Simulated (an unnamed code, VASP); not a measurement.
# H2Se: VASP beside the unnamed code

```
CELL_PARAMETERS angstrom
14.00000 0.00000 0.00000
0.00000 14.50000 0.00000
0.00000 0.00000 15.00000
ATOMIC_POSITIONS crystal
Se 0.49845 0.53645 0.50030
H 0.42527 0.46300 0.49918
H 0.57486 0.46611 0.50083
```

Alike in both runs: functional PBE; k mesh 1 × 1 × 1; occupations gaussian, width 0.005 eV; no spin polarisation.

The unnamed code relaxed the structure, and its values are those at the end. VASP's run is a single point on that final structure, the one shown.

|  | VASP | unnamed code |
| --- | --- | --- |
| version | VASP 6.6.1 | unnamed code |
| potentials or method | VASP PAW PBE potentials, release 64 (Se, H) | scalar-relativistic, plane waves, PAW |
| plane-wave cutoff (eV) | 520 | 420 |
| valence electrons in the cell | 8 | 18 |

|  | VASP | unnamed code | unnamed code less VASP |
| --- | --- | --- | --- |
| gap on the k mesh at the Fermi level (eV) | 4.81 | 4.81 | -0.004 |
| rms of the force components (eV/Å) | 0.035 | 0.000 | -0.0343 |

The functional is the same, so the differences come from potentials, cutoffs and numerics. VASP's potentials hold 8 valence electrons a cell and the unnamed code's 18, so a difference there can come from the potentials and not from the codes.

Run times:

|  | VASP | unnamed code |
| --- | --- | --- |
| wall time | not given | 9.8 s |
| run on | 1 core | 4 threads |
| processor | Intel Xeon Platinum 8259CL (Skylake/Cascade Lake) | Intel Xeon 6975P-C (Granite Rapids) |
| launch command | `mpirun -np 1 vasp_gam > vasp.out` | `dft run input.yaml --threads 4 --pin off --max-ram 11264MiB --backend cpu --events-out ev --progress --plain --runs-dir out` |

Each run was timed once on a host shared with other jobs, which can slow it. The unnamed code's time covers its whole relaxation, of 5 steps. The unnamed code was a development build. These times show the scale of the cost.
